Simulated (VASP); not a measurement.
# W (Fm-3m) in VASP: further runs

W is run at these levels: PBE; tasks: electric field gradients.

Program: VASP 6.6.1. These are calculated values, not measurements. Logs are shortened: lines on timing, memory, paths and dates and some standing lists are left out, and cuts for length are marked.

## 1. The cell of the first run

The structure is cubic, space group Fm-3m (No. 225). Conventional cell: a = 4.116 Å, b = 4.116 Å, c = 4.116 Å, α = 90.00°, β = 90.00°, γ = 90.00°. W (site symmetry m-3m) has 12 W at 2.91 Å within 3.8 Å.

This isn't the form of W at room conditions, which is bcc.

## 2. Electric field gradients, PBE (17.43 Å³/atom)

The input, INCAR:

```
SYSTEM = W
PREC     = Accurate       ! precision mode
ENCUT    = 400            ! plane-wave cutoff, eV
EDIFF    = 1E-8           ! SCF threshold, eV
ISMEAR   = -1             ! smearing method
SIGMA    = 0.05           ! smearing width, eV
LREAL    = .False.        ! projectors in reciprocal space
LASPH    = .True.         ! aspherical terms in the spheres
NELM     = 120            ! most SCF steps
ALGO     = Normal         ! electronic algorithm
ISIF     = 2              ! what is computed and relaxed
LWAVE    = .False.        ! write WAVECAR
LCHARG   = .False.        ! write CHGCAR
GGA      = PE             ! functional
LEFG     = .True.       
NBANDS   = 13             ! bands
GGA_COMPAT= .False.
```

The input, KPOINTS:

```
regular mesh
0
Gamma
  16 16 16
  0 0 0
```

The input, POSCAR:

```
W
1.0
    0.0000000000      2.0578957640      2.0578957640
    2.0578957640      0.0000000000      2.0578957640
    2.0578957640      2.0578957640      0.0000000000
W
1
Direct
    0.0000000000      0.0000000000      0.0000000000
```

Potentials or basis: VASP PAW PBE potentials, release 64 (W_sv).

On the command line:

```bash
$ cat potpaw_PBE.64/W_sv/POTCAR > POTCAR
$ mpirun -np 1 vasp_std > vasp.out
```

OUTCAR:

```text
SYSTEM = W
   PREC = Accurate
   ENCUT = 400
   EDIFF = 1E-8
   ISMEAR = -1
   LREAL = .False.
   LASPH = .True.
   NELM = 120
   ISIF = 2
   GGA = PE

 ion  position               nearest neighbor table
   1  0.000  0.000  0.000-

  LATTYP: Found a face centered cubic cell.
 ALAT       =     4.1157915280

  Lattice vectors:

 A1 = (   0.0000000000,   2.0578957640,   2.0578957640)
 A2 = (   2.0578957640,   0.0000000000,   2.0578957640)
 A3 = (   2.0578957640,   2.0578957640,   0.0000000000)

Analysis of symmetry for initial positions (statically):
=====================================================================
 Subroutine PRICEL returns:
 Original cell was already a primitive cell.

 Routine SETGRP: Setting up the symmetry group for a
 face centered cubic supercell.

 Subroutine GETGRP returns: Found 48 space group operations
 (whereof 48 operations were pure point group operations)
 out of a pool of 48 trial point group operations.

The static configuration has the point symmetry O_h .

Analysis of symmetry for dynamics (positions and initial velocities):
=====================================================================
 Subroutine PRICEL returns:
 Original cell was already a primitive cell.

 Routine SETGRP: Setting up the symmetry group for a
 face centered cubic supercell.

 Subroutine GETGRP returns: Found 48 space group operations
 (whereof 48 operations were pure point group operations)
 out of a pool of 48 trial point group operations.

The dynamic configuration has the point symmetry O_h .

 Subroutine INISYM returns: Found 48 space group operations
 (whereof 48 operations are pure point group operations),
 and found     1 'primitive' translations

----------------------------------------------------------------------------------------

                                     Primitive cell

  volume of cell :      17.4301

  direct lattice vectors                    reciprocal lattice vectors
     0.000000000  2.057895764  2.057895764    -0.242966631  0.242966631  0.242966631
[... 125 lines left out ...]
  ext. energy  EPLUGINS =         0.00000000
  ---------------------------------------------------
  free energy    TOTEN  =       -12.43069499 eV

  energy without entropy =      -12.41871819  energy(sigma->0) =      -12.42470659

 E-fermi :   9.6938     XC(G=0): -13.1026

 val. band max:        9.6890298775   @ k =  -0.4375   0.1250   0.0625
 cond. band min:       9.6938749726   @ k =   0.1875   0.0625   0.0000
 fundamental gap:      0.0048450951
 Fermi energy:         9.6937882716

 k-point     1 :       0.0000    0.0000    0.0000
  band No.  band energies     occupation
      1     -64.1106      2.00000
      2     -27.8090      2.00000
      3     -27.8090      2.00000
      4     -27.8090      2.00000
      5       1.0066      2.00000
      6       9.1930      1.99991
      7       9.1930      1.99991
      8       9.1930      1.99991
      9      12.0574      0.00000
     10      12.0574      0.00000
     11      22.3871      0.00000
     12      27.3106      0.00000
     13      27.3106      0.00000
[... 354 lines left out ...]
  band No.  band energies     occupation
      1     -64.1027      2.00000
      2     -27.8991      2.00000
      3     -27.8357      2.00000
      4     -27.8156      2.00000
      5       1.4271      2.00000
      6       8.8665      2.00000
      7       9.3748      1.99662
      8       9.4124      1.99283
      9      11.7377      0.00000
     10      12.0641      0.00000
     11      23.2093      0.00000
     12      25.9473      0.00000
     13      27.5963      0.00000

 [... further k-points ...]

------------------------ aborting loop because EDIFF is reached ----------------------------------------

  FORCE on cell =-STRESS in cart. coord.  units (eV):
  Direction    XX          YY          ZZ          XY          YZ          ZX
  --------------------------------------------------------------------------------------
  -------------------------------------------------------------------------------------
  Total       -1.5595039     -1.5595039     -1.5595039      0.0000000     -0.0000000     -0.0000000
  in kB     -143.3497446   -143.3497446   -143.3497446      0.0000000     -0.0000000     -0.0000000
  external PRESSURE =    -143.3497446 kB  Pullay stress =       0.0000000 kB

 VOLUME and BASIS-vectors are now :
 -----------------------------------------------------------------------------
  energy-cutoff  :      400.00
  volume of cell :       17.43
      direct lattice vectors                 reciprocal lattice vectors
     0.000000000  2.057895764  2.057895764    -0.242966631  0.242966631  0.242966631
     2.057895764  0.000000000  2.057895764     0.242966631 -0.242966631  0.242966631
     2.057895764  2.057895764  0.000000000     0.242966631  0.242966631 -0.242966631

 POSITION                                       TOTAL-FORCE (eV/Angst)
 -----------------------------------------------------------------------------------
      0.00000      0.00000      0.00000         0.000000      0.000000      0.000000
 -----------------------------------------------------------------------------------
    total drift:                                0.000000      0.000000      0.000000

  FREE ENERGIE OF THE ION-ELECTRON SYSTEM (eV)
  ---------------------------------------------------
  free  energy   TOTEN  =       -12.4306949858 eV

  energy  without entropy=      -12.4187181860  energy(sigma->0) =      -12.42470659

 Electric field gradients (V/A^2)
---------------------------------------------------------------------
 ion       V_xx      V_yy      V_zz      V_xy      V_xz      V_yz
---------------------------------------------------------------------
   1       0.000     0.000     0.000    -0.000    -0.000    -0.000
---------------------------------------------------------------------

 Electric field gradients after diagonalization (V/A^2)
 (convention: |V_zz| > |V_xx| > |V_yy|)
----------------------------------------------------------------------
 ion       V_xx      V_yy      V_zz     asymmetry (V_yy - V_xx)/ V_zz
----------------------------------------------------------------------
   1       0.000     0.000    -0.000       0.000
----------------------------------------------------------------------

           NMR quadrupolar parameters

 Cq : quadrupolar parameter    Cq=e*Q*V_zz/h
 eta: asymmetry parameters     (V_yy - V_xx)/ V_zz
 Q  : nuclear electric quadrupole moment in mb (millibarn)
----------------------------------------------------------------------
 ion       Cq(MHz)       eta       Q (mb)
----------------------------------------------------------------------
   1      -0.000       0.000       1.000
----------------------------------------------------------------------
```

OSZICAR:

```text
N       E                     dE             d eps       ncg     rms          rms(c)
DAV:   1     0.727277086323E+02    0.72728E+02   -0.64437E+03  3809   0.102E+03
DAV:   2    -0.116555413777E+02   -0.84383E+02   -0.81248E+02  4210   0.277E+02
DAV:   3    -0.131071774740E+02   -0.14516E+01   -0.14442E+01  4175   0.363E+01
DAV:   4    -0.131136969123E+02   -0.65194E-02   -0.65192E-02  4230   0.264E+00
DAV:   5    -0.131137574763E+02   -0.60564E-04   -0.60563E-04  4215   0.240E-01    0.170E+01
DAV:   6    -0.125607953138E+02    0.55296E+00   -0.49967E-01  3995   0.916E+00    0.614E+00
DAV:   7    -0.124348884541E+02    0.12591E+00   -0.21812E-01  4225   0.568E+00    0.693E-01
DAV:   8    -0.124308361590E+02    0.40523E-02   -0.42809E-03  3795   0.841E-01    0.102E-01
DAV:   9    -0.124306944136E+02    0.14175E-03   -0.18170E-04  4325   0.151E-01    0.330E-02
DAV:  10    -0.124306945256E+02   -0.11200E-06   -0.12310E-05  4010   0.437E-02    0.204E-03
DAV:  11    -0.124306951213E+02   -0.59578E-06   -0.24744E-07  4070   0.586E-03    0.606E-04
DAV:  12    -0.124306949596E+02    0.16174E-06   -0.50959E-09  2950   0.869E-04    0.697E-05
DAV:  13    -0.124306949841E+02   -0.24492E-07   -0.59767E-10  2095   0.320E-04    0.255E-05
DAV:  14    -0.124306949858E+02   -0.17410E-08   -0.71512E-11  1950   0.118E-04
   1 F= -.12430695E+02 E0= -.12424707E+02  d E =-.119768E-01
```

It took 16 s on 1 thread of Intel Xeon (Emerald Rapids), shared host; peak memory 0.14 GiB.

What came out:

```yaml
Free_energy: -12.4307 eV
Pressure: -14.3 GPa
Band_gap_on_the_k_mesh: zero (bands 7 and 8 overlap by 3.23 eV)
Largest_electric_field_gradient_by_atom: under 0.05 V/Å² on every atom
```

Caveat: the cell stands under tension; spin-orbit coupling is left out, which moves the levels of the heavy elements.

## 3. Electric field gradients, PBE (15.47 Å³/atom)

This run uses another cell than the first one, of 15.47 Å³/atom.

The input, INCAR:

```
SYSTEM = W
PREC = Accurate
ENCUT = 400
EDIFF = 1E-8
ISMEAR = -1
SIGMA = 0.05
LREAL = .FALSE.
LASPH = .TRUE.
NELM = 120
ALGO = Normal
ISIF = 2
LWAVE = .FALSE.
LCHARG = .FALSE.
GGA = PE
LEFG = .TRUE.
NBANDS = 13
GGA_COMPAT = .FALSE.
```

The input, KPOINTS:

```
Automatic mesh
0
G
  16 16 16
  0 0 0
```

The input, POSCAR:

```
W
1.0
    0.0000000000      1.9774598970      1.9774598970
    1.9774598970      0.0000000000      1.9774598970
    1.9774598970      1.9774598970      0.0000000000
W
1
Direct
    0.0000000000      0.0000000000      0.0000000000
```

Potentials or basis: VASP PAW PBE potentials, release 64 (W_sv).

On the command line:

```bash
$ cat potpaw_PBE.64/W_sv/POTCAR > POTCAR
$ mpirun -np 1 vasp_std > vasp.out
```

OUTCAR:

```text
SYSTEM = W
   PREC = Accurate
   ENCUT = 400
   EDIFF = 1E-8
   ISMEAR = -1
   LREAL = .FALSE.
   LASPH = .TRUE.
   NELM = 120
   ISIF = 2
   GGA = PE

 ion  position               nearest neighbor table
   1  0.000  0.000  0.000-

  LATTYP: Found a face centered cubic cell.
 ALAT       =     3.9549197940

  Lattice vectors:

 A1 = (   0.0000000000,   1.9774598970,   1.9774598970)
 A2 = (   1.9774598970,   0.0000000000,   1.9774598970)
 A3 = (   1.9774598970,   1.9774598970,   0.0000000000)

Analysis of symmetry for initial positions (statically):
=====================================================================
 Subroutine PRICEL returns:
 Original cell was already a primitive cell.

 Routine SETGRP: Setting up the symmetry group for a
 face centered cubic supercell.

 Subroutine GETGRP returns: Found 48 space group operations
 (whereof 48 operations were pure point group operations)
 out of a pool of 48 trial point group operations.

The static configuration has the point symmetry O_h .

Analysis of symmetry for dynamics (positions and initial velocities):
=====================================================================
 Subroutine PRICEL returns:
 Original cell was already a primitive cell.

 Routine SETGRP: Setting up the symmetry group for a
 face centered cubic supercell.

 Subroutine GETGRP returns: Found 48 space group operations
 (whereof 48 operations were pure point group operations)
 out of a pool of 48 trial point group operations.

The dynamic configuration has the point symmetry O_h .
[... 152 lines left out ...]
  band No.  band energies     occupation
      1     -62.2331      2.00000
      2     -25.7788      2.00000
      3     -25.7788      2.00000
      4     -25.7788      2.00000
      5       2.0241      2.00000
      6      10.6904      1.99999
      7      10.6904      1.99999
      8      10.6904      1.99999
      9      14.0933      0.00000
     10      14.0933      0.00000
     11      24.1792      0.00000
     12      29.6976      0.00000
     13      29.6976      0.00000
[... 354 lines left out ...]
  band No.  band energies     occupation
      1     -62.2194      2.00000
      2     -25.9169      2.00000
      3     -25.8189      2.00000
      4     -25.7882      2.00000
      5       2.5088      2.00000
      6      10.3002      2.00000
      7      10.9002      1.99959
      8      10.9510      1.99888
      9      13.6917      0.00000
     10      14.0917      0.00000
     11      25.1416      0.00000
     12      28.2670      0.00000
     13      30.0711      0.00000

 [... further k-points ...]
[... 5 lines left out ...]
  --------------------------------------------------------------------------------------
  -------------------------------------------------------------------------------------
  Total        1.9656138      1.9656138      1.9656138     -0.0000000     -0.0000000     -0.0000000
  in kB      203.6365512    203.6365512    203.6365512     -0.0000000     -0.0000000     -0.0000000
  external PRESSURE =     203.6365512 kB  Pullay stress =       0.0000000 kB

 VOLUME and BASIS-vectors are now :
 -----------------------------------------------------------------------------
  energy-cutoff  :      400.00
  volume of cell :       15.47
      direct lattice vectors                 reciprocal lattice vectors
     0.000000000  1.977459897  1.977459897    -0.252849628  0.252849628  0.252849628
     1.977459897  0.000000000  1.977459897     0.252849628 -0.252849628  0.252849628
     1.977459897  1.977459897  0.000000000     0.252849628  0.252849628 -0.252849628

 POSITION                                       TOTAL-FORCE (eV/Angst)
 -----------------------------------------------------------------------------------
      0.00000      0.00000      0.00000         0.000000     -0.000000      0.000000
 -----------------------------------------------------------------------------------
    total drift:                                0.000000      0.000000      0.000000

  FREE ENERGIE OF THE ION-ELECTRON SYSTEM (eV)
  ---------------------------------------------------
  free  energy   TOTEN  =       -12.4142615980 eV

  energy  without entropy=      -12.4048012772  energy(sigma->0) =      -12.40953144

 Electric field gradients (V/A^2)
---------------------------------------------------------------------
 ion       V_xx      V_yy      V_zz      V_xy      V_xz      V_yz
---------------------------------------------------------------------
   1      -0.000    -0.000    -0.000     0.000     0.000     0.000
---------------------------------------------------------------------

 Electric field gradients after diagonalization (V/A^2)
 (convention: |V_zz| > |V_xx| > |V_yy|)
----------------------------------------------------------------------
 ion       V_xx      V_yy      V_zz     asymmetry (V_yy - V_xx)/ V_zz
----------------------------------------------------------------------
   1      -0.000    -0.000     0.001       0.000
----------------------------------------------------------------------

           NMR quadrupolar parameters

 Cq : quadrupolar parameter    Cq=e*Q*V_zz/h
 eta: asymmetry parameters     (V_yy - V_xx)/ V_zz
 Q  : nuclear electric quadrupole moment in mb (millibarn)
----------------------------------------------------------------------
 ion       Cq(MHz)       eta       Q (mb)
----------------------------------------------------------------------
   1       0.000       0.000       1.000
----------------------------------------------------------------------
```

OSZICAR:

```text
N       E                     dE             d eps       ncg     rms          rms(c)
DAV:   1     0.727733624277E+02    0.72773E+02   -0.64556E+03  3844   0.105E+03
DAV:   2    -0.116515368769E+02   -0.84425E+02   -0.81239E+02  4140   0.282E+02
DAV:   3    -0.129693519631E+02   -0.13178E+01   -0.13134E+01  4240   0.352E+01
DAV:   4    -0.129746261429E+02   -0.52742E-02   -0.52741E-02  4135   0.239E+00
DAV:   5    -0.129746683062E+02   -0.42163E-04   -0.42163E-04  4315   0.200E-01    0.212E+01
DAV:   6    -0.125355599111E+02    0.43911E+00   -0.35931E-01  4040   0.805E+00    0.882E+00
DAV:   7    -0.124183213263E+02    0.11724E+00   -0.18943E-01  4175   0.553E+00    0.447E-01
DAV:   8    -0.124142435505E+02    0.40778E-02   -0.38373E-03  3840   0.800E-01    0.647E-02
DAV:   9    -0.124142633013E+02   -0.19751E-04   -0.44501E-05  4420   0.752E-02    0.482E-02
DAV:  10    -0.124142612996E+02    0.20017E-05   -0.78564E-06  4070   0.383E-02    0.402E-03
DAV:  11    -0.124142617442E+02   -0.44452E-06   -0.10163E-07  3920   0.371E-03    0.407E-04
DAV:  12    -0.124142616044E+02    0.13974E-06   -0.27146E-09  2900   0.582E-04    0.634E-05
DAV:  13    -0.124142615980E+02    0.64597E-08   -0.17418E-10  2045   0.183E-04
   1 F= -.12414262E+02 E0= -.12409531E+02  d E =-.946032E-02
```

stdout:

```text
POSCAR found type information on POSCAR W
 POSCAR found :  1 types and       1 ions
 scaLAPACK will be used
 LDA part: xc-table for (Slater+PW92), standard interpolation
 POSCAR, INCAR and KPOINTS ok, starting setup
 FFT: planning ... GRIDC
 FFT: planning ... GRID_SOFT
 FFT: planning ... GRID
 WAVECAR not read
 entering main loop
ion   1
```

Wall time 33 s (1 thread of Intel Xeon 8481C, shared host); peak memory 0.13 GiB.

Results:

| Property | Result |
| --- | --- |
| Free energy | -12.4143 eV |
| Pressure | 20.4 GPa |
| Band gap on the k mesh | zero (bands 7 and 8 overlap by 4.04 eV) |
| Largest electric field gradient by atom | under 0.05 V/Å² on every atom |

Caveat: the cell stands under pressure; spin-orbit coupling is left out, which moves the levels of the heavy elements.

(Continued in part 2 of 3.)

The gap in the log of VASP goes by the Fermi energy; the results here count the filled bands.